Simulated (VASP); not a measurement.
The system is Sb.

```
CELL_PARAMETERS angstrom
6.01350 0.00000 0.00000
0.00000 6.01350 0.00000
0.00000 0.00000 6.01350
ATOMIC_POSITIONS crystal
Sb 0.00000 0.00000 0.00000
Sb 0.50000 0.50000 0.50000
Sb 0.25000 0.00000 0.50000
Sb 0.75000 0.00000 0.50000
Sb 0.50000 0.25000 0.00000
Sb 0.50000 0.75000 0.00000
Sb 0.00000 0.50000 0.25000
Sb 0.00000 0.50000 0.75000
```

| Property | Result |
| --- | --- |
| Program | VASP 6.6.1 |
| Task | relaxation of cell and atoms |
| Functional | r2SCAN |
| Potentials or basis | VASP PAW PBE potentials, release 64 (Sb) |
| Cutoff | 600 eV |
| k mesh | 4 × 4 × 4 |
| Occupations | fermi-dirac, width 0.1 eV |
| Spin | no spin polarisation |

At the start: pressure 1.2 GPa; volume 27.18 Å³/atom.

Problem. How do energy, volume and symmetry change on relaxing?

Solution. Over 3 steps the energy falls by 2.0 meV/atom and the volume is 27.73 Å³/atom (+2.0 %); space group Pm-3n (No. 223, to 0.1 Å) before and after.

The path:
```tsv
step	energy change (eV)	largest force (eV/Å)	pressure (GPa)	volume (Å³)
1	0.0000	0.0000	1.22	217.46
2	-0.0126	0.0000	-0.54	224.03
3	-0.0163	0.0000	0.00	221.85
```

Final structure:
```
CELL_PARAMETERS angstrom
6.05372 0.00000 0.00000
0.00000 6.05372 0.00000
0.00000 0.00000 6.05372
ATOMIC_POSITIONS crystal
Sb 0.00000 0.00000 0.00000
Sb 0.50000 0.50000 0.50000
Sb 0.25000 0.00000 0.50000
Sb 0.75000 0.00000 0.50000
Sb 0.50000 0.25000 0.00000
Sb 0.50000 0.75000 0.00000
Sb 0.00000 0.50000 0.25000
Sb 0.00000 0.50000 0.75000
```

Caveat: the highest band is partly filled, so the run has too few bands; the PAW data sets were made with another functional, which shifts forces and pressure a little.

Time and hardware: the r2SCAN cell relaxation behind this (8 atoms in its input) took 4.7 min on one MPI rank of Intel Xeon 6975P-C (Granite Rapids). The command was `mpirun -np 1 vasp_std > vasp.out`. The host was shared with other jobs.
